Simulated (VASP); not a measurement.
# TeAs2 (P1) in VASP: single point with PBEsol

Aim: the single point of TeAs2 with PBEsol.

All numbers are computed with VASP 6.6.1; they aren't measurements. Logs are shortened: lines on timing, memory, paths and dates and some standing lists are left out, and cuts for length are marked.

### 1 The cell of the first run

The typed cell holds 6 atoms: a = 5.723 Å, b = 5.668 Å, c = 5.885 Å, α = 107.61°, β = 107.97°, γ = 111.63°.

### 2 Single point, PBEsol

Input file INCAR:

```
SYSTEM = TeAs2
PREC = Accurate ; ENCUT = 520
EDIFF = 1E-7 ; ISMEAR = 0
SIGMA = 0.1 ; LREAL = .False.
LASPH = .True. ; NELM = 100
ALGO = Normal ; ISIF = 2
LWAVE = .False. ; LCHARG = .False.
GGA = PS ; NBANDS = 25
```

Input file KPOINTS:

```
regular mesh
0
Gamma
  4 4 4
  0 0 0
```

Input file POSCAR:

```
TeAs2
1.0
   -3.3421128169      3.3428437239      3.2263679791
    3.3202151680     -3.3212356252      3.1737492585
    3.5029938489      3.4821166572     -3.2002337194
Te As
2 4
Direct
    0.7648352961      0.2675788048      0.5299652064
    0.0265601229      0.0293196016      0.0535317521
    0.4305576509      0.6998515791      0.1817494204
    0.3091652775      0.0685593244      0.7608106212
    0.4511283360      0.6967675843      0.7608594108
    0.7504591724      0.4866393559      0.1815552112
```

Potentials or basis: VASP PAW PBE potentials, release 64 (Te, As).

Command:

```console
> cat potpaw_PBE.64/Te/POTCAR potpaw_PBE.64/As/POTCAR > POTCAR
> mpirun -np 1 vasp_std > vasp.out
```

OUTCAR:

```text
SYSTEM = TeAs2
   PREC = Accurate
   ENCUT = 520
   EDIFF = 1E-7
   ISMEAR = 0
   LREAL = .False.
   LASPH = .True.
   NELM = 100
   ISIF = 2
   GGA = PS

 ion  position               nearest neighbor table
   1  0.765  0.268  0.530-   6 2.70   3 2.70   5 3.29   4 3.30
   2  0.027  0.029  0.054-   4 2.71   5 2.71
   3  0.431  0.700  0.182-   5 2.51   6 2.54   1 2.70
   4  0.309  0.069  0.761-   6 2.51   5 2.52   2 2.71   1 3.30
   5  0.451  0.697  0.761-   3 2.51   4 2.52   2 2.71   1 3.29
   6  0.750  0.487  0.182-   4 2.51   3 2.54   1 2.70

  LATTYP: Found a triclinic cell.
 ALAT       =     5.7230911735
 B/A-ratio  =     1.1928704460
 C/A-ratio  =     1.1183101895
 COS(alpha) =     0.0071226564
 COS(beta)  =     0.5677091841
 COS(gamma) =     0.5723275057

  Lattice vectors:

 A1 = (   3.3421128169,  -3.3428437239,  -3.2263679791)
 A2 = (  -0.1608810320,  -6.8249603811,  -0.0261342597)
 A3 = (   0.0218976489,  -0.0216080987,  -6.4001172376)

Analysis of symmetry for initial positions (statically):
=====================================================================
 Subroutine PRICEL returns:
 Original cell was already a primitive cell.

 Routine SETGRP: Setting up the symmetry group for a
 triclinic supercell.

 Subroutine GETGRP returns: Found  1 space group operations
 (whereof  1 operations were pure point group operations)
 out of a pool of  2 trial point group operations.

The static configuration has the point symmetry C_1 .

Analysis of symmetry for dynamics (positions and initial velocities):
=====================================================================
 Subroutine PRICEL returns:
 Original cell was already a primitive cell.

 Routine SETGRP: Setting up the symmetry group for a
 triclinic supercell.

 Subroutine GETGRP returns: Found  1 space group operations
 (whereof  1 operations were pure point group operations)
 out of a pool of  2 trial point group operations.

The dynamic configuration has the point symmetry C_1 .

 Subroutine INISYM returns: Found  1 space group operations
 (whereof  1 operations are pure point group operations),
 and found     1 'primitive' translations

----------------------------------------------------------------------------------------

                                     Primitive cell
[... 94 lines left out ...]
   LNONCOLLINEAR =      F non collinear calculations
   LSORBIT =      F    spin-orbit coupling
   LASPH  =      T    aspherical Exc in radial PAW
   ENCUT  =  520.0 eV  38.22 Ry    6.18 a.u.  10.64 10.54 10.94*2*pi/ulx,y,z
   NELM   =    100;   NELMIN=  2; NELMDL= -5     # of ELM steps
   EDIFF  = 0.1E-06   stopping-criterion for ELM
   LREAL  =      F    real-space projection
   EDIFFG = 0.1E-05   stopping-criterion for IOM
   NSW    =      0    number of steps for IOM
   IBRION =     -1    ionic relax: 0-MD 1-quasi-New 2-CG
   NFREE  =      0    steps in history (QN), initial steepest desc. (CG)
   ISIF   =      2    stress and relaxation
   ISYM   =      2    0-nonsym 1-usesym 2-fastsym
   POTIM  = 0.5000    time-step for ionic-motion
   TEBEG  =    0.0;   TEEND  =   0.0 temperature during run
   PSTRESS=    0.0 pullay stress
   NELECT =      32.0000    total number of electrons
   NUPDOWN=      -1.0000    fix difference up-down
   EMIN   =  10.00;   EMAX   =-10.00  energy-range for DOS
   EFERMI =   0.00;   METHOD = LEGACY
   ISMEAR =     0;   SIGMA  =   0.10  broadening in eV -4-tet -1-fermi 0-gaus
   EFERMI_NEDOS =   21; number of points for ismear=-14 and -15
   IALGO  =     38    algorithm
   IMIX   =      4    mixing-type and parameters
     AMIX     =   0.40;   BMIX     =  1.00
     AMIX_MAG =   1.60;   BMIX_MAG =  1.00
  volume/ion in A,a.u.               =      24.82       167.51
  Fermi-wavevector in a.u.,A,eV,Ry     =   0.980529  1.852930 13.081136  0.961436
  Thomas-Fermi vector in A             =   2.111466
   LORBIT       =      0    0 simple, 1 ext, 2 COOP (PROOUT), +10 PAW based schemes
   GGA     = PS    functional components
   LHFCALC =     F    Hartree Fock is set to
   AEXX    =    0.0000 exact exchange contribution
   IVDW    =     0    specifies the selected vdW correction
   LEPSILON=     F    determine dielectric tensor
   LRPA    =     F    only Hartree local field effects (RPA)
 non-spin polarized calculation
 Gauss-broadening in eV      SIGMA  =   0.10
  energy-cutoff  :      520.00
  volume of cell :      148.93
 maximum number of plane-waves:      4028
 NGX is ok and might be reduce to    48
   NGX = 21   NGY = 21   NGZ = 21

 number of electron      32.0000000 magnetization

 Free energy of the ion-electron system (eV)
  ---------------------------------------------------
  ext. energy  EPLUGINS =         0.00000000
  ---------------------------------------------------
  free energy    TOTEN  =       -26.85581911 eV

  energy without entropy =      -26.85261376  energy(sigma->0) =      -26.85421644

 E-fermi :   5.7856     XC(G=0):  -9.9248

 val. band max:        5.6951412921   @ k =   0.5000  -0.2500   0.2500
 cond. band min:       5.8597723411   @ k =   0.5000   0.5000   0.5000
 fundamental gap:      0.1646310490
 Fermi energy:         5.7856344249

 k-point     1 :       0.0000    0.0000    0.0000
  band No.  band energies     occupation
      1      -8.8302      2.00000
      2      -5.6362      2.00000
      3      -4.9900      2.00000
      4      -4.6330      2.00000
      5      -4.2751      2.00000
      6      -3.1222      2.00000
[... 661 lines left out ...]
     24       9.4917      0.00000
     25      11.4784      0.00000

 [... further k-points ...]
[... 5 lines left out ...]
  --------------------------------------------------------------------------------------
  -------------------------------------------------------------------------------------
  Total        0.2188506      0.2186927      0.2550845      0.0157661      0.0075600     -0.0072953
  in kB        2.3543152      2.3526172      2.7441072      0.1696057      0.0813279     -0.0784798
  external PRESSURE =       2.4836799 kB  Pullay stress =       0.0000000 kB

 VOLUME and BASIS-vectors are now :
 -----------------------------------------------------------------------------
  energy-cutoff  :      520.00
  volume of cell :      148.93
      direct lattice vectors                 reciprocal lattice vectors
    -3.342112817  3.342843724  3.226367979    -0.002837734  0.145991510  0.155744532
     3.320215168 -3.321235625  3.173749259     0.147263095 -0.004071638  0.156764737
     3.502993849  3.482116657 -3.200233719     0.143183468  0.143145787  0.000006605

 POSITION                                       TOTAL-FORCE (eV/Angst)
 -----------------------------------------------------------------------------------
      0.18872      3.51343      1.62086         0.023801      0.025010     -0.000401
      0.19610      0.17781      0.00743         0.024958      0.023731     -0.001438
      1.52135     -0.25221      3.02865         0.035529     -0.010804     -0.051543
      1.85948      3.45502     -1.21970        -0.017103     -0.058581      0.007872
      3.47098      1.84332      1.23194        -0.056843     -0.016687     -0.007761
     -0.25639      1.52462      3.38471        -0.010341      0.037330      0.053271
 -----------------------------------------------------------------------------------
    total drift:                               -0.000248     -0.000219     -0.000034

  FREE ENERGIE OF THE ION-ELECTRON SYSTEM (eV)
  ---------------------------------------------------
  free  energy   TOTEN  =       -26.8558191123 eV

  energy  without entropy=      -26.8526137633  energy(sigma->0) =      -26.85421644
```

OSZICAR:

```text
N       E                     dE             d eps       ncg     rms          rms(c)
DAV:   1     0.123949028441E+03    0.12395E+03   -0.12020E+04  1800   0.105E+03
DAV:   2    -0.171204594097E+02   -0.14107E+03   -0.13183E+03  2250   0.162E+02
DAV:   3    -0.268373971314E+02   -0.97169E+01   -0.95028E+01  2372   0.437E+01
DAV:   4    -0.269817860344E+02   -0.14439E+00   -0.14401E+00  2015   0.614E+00
DAV:   5    -0.269839553785E+02   -0.21693E-02   -0.21688E-02  2236   0.843E-01    0.101E+01
DAV:   6    -0.268901679135E+02    0.93787E-01   -0.52336E-02  2032   0.135E+00    0.614E+00
DAV:   7    -0.268568853833E+02    0.33283E-01   -0.89544E-02  2028   0.142E+00    0.737E-01
DAV:   8    -0.268560249801E+02    0.86040E-03   -0.11232E-02  1881   0.552E-01    0.355E-01
DAV:   9    -0.268558167532E+02    0.20823E-03   -0.12780E-03  2124   0.159E-01    0.143E-01
DAV:  10    -0.268558199559E+02   -0.32027E-05   -0.12412E-04  2107   0.498E-02    0.298E-02
DAV:  11    -0.268558200077E+02   -0.51781E-07   -0.65193E-06  2159   0.156E-02    0.105E-02
DAV:  12    -0.268558194224E+02    0.58524E-06   -0.15468E-06  1890   0.756E-03    0.521E-03
DAV:  13    -0.268558190768E+02    0.34560E-06   -0.38681E-07  1850   0.313E-03    0.825E-04
DAV:  14    -0.268558191123E+02   -0.35441E-07   -0.15173E-08   972   0.714E-04
   1 F= -.26855819E+02 E0= -.26854216E+02  d E =-.320535E-02
```

stdout:

```text
POSCAR found type information on POSCAR TeAs
 POSCAR found :  2 types and       6 ions
 scaLAPACK will be used
 -----------------------------------------------------------------------------
|                                                                             |
|                                                                             |
|     You enforced a specific xc type in the INCAR file but a different       |
|     I HOPE YOU KNOW WHAT YOU ARE DOING!                                     |
|                                                                             |
 -----------------------------------------------------------------------------

 LDA part: xc-table for (Slater+PW92), standard interpolation
 POSCAR, INCAR and KPOINTS ok, starting setup
 FFT: planning ... GRIDC
 FFT: planning ... GRID_SOFT
 FFT: planning ... GRID
 WAVECAR not read
 entering main loop
```

Wall time 3.1 min (1 thread of Intel Xeon Platinum 8124M at 3.00GHz (Skylake/Cascade Lake), shared host); peak memory 0.35 GiB.

Results:

```
Free energy            : -26.8558 eV
Pressure               : 0.2 GPa
Largest force          : 0.066 eV/Å
Band gap on the k mesh : zero (band 16 reaches 5.86 eV, above the bottom of band 17 at 5.47 eV)
```

Forces in eV/Å, atoms in the order of the input:
```
Te   0.024  0.025  0.000
Te   0.025  0.024 -0.001
As   0.036 -0.011 -0.052
As  -0.017 -0.059  0.008
As  -0.057 -0.017 -0.008
As  -0.010  0.037  0.053
```

Levels at points of the mesh, in eV from the Fermi level:
| k point | band 13 | band 14 | band 15 | band 16 | band 17 | band 18 | band 19 | band 20 |
| --- | --- | --- | --- | --- | --- | --- | --- | --- |
| (0.00, 0.00, 0.00) | -3.41 | -1.90 | -1.88 | -0.49 | 1.63 | 1.93 | 2.57 | 3.39 |
| (0.50, 0.00, 0.00) | -1.65 | -1.40 | -1.17 | -0.86 | 0.46 | 0.88 | 1.00 | 1.58 |
| (0.00, 0.50, 0.00) | -2.02 | -1.61 | -1.23 | -0.82 | 0.22 | 1.06 | 1.19 | 1.99 |
| (0.50, 0.50, 0.00) | -2.48 | -1.58 | -0.92 | -0.35 | 0.21 | 1.26 | 1.65 | 1.94 |
| (0.00, 0.00, 0.50) | -2.09 | -1.81 | -1.26 | -1.09 | -0.31 | 0.52 | 1.39 | 1.66 |
| (0.50, 0.00, 0.50) | -1.65 | -1.40 | -1.17 | -0.86 | 0.46 | 0.88 | 1.00 | 1.58 |
| (0.00, 0.50, 0.50) | -2.02 | -1.61 | -1.23 | -0.82 | 0.22 | 1.06 | 1.19 | 1.99 |
| (0.50, 0.50, 0.50) | -2.05 | -1.52 | -0.67 | 0.07 | 1.10 | 1.49 | 1.80 | 1.87 |

Caveat: the PAW data sets were made with another functional, which shifts forces and pressure a little; spin-orbit coupling is left out, which moves the levels of the heavy elements.
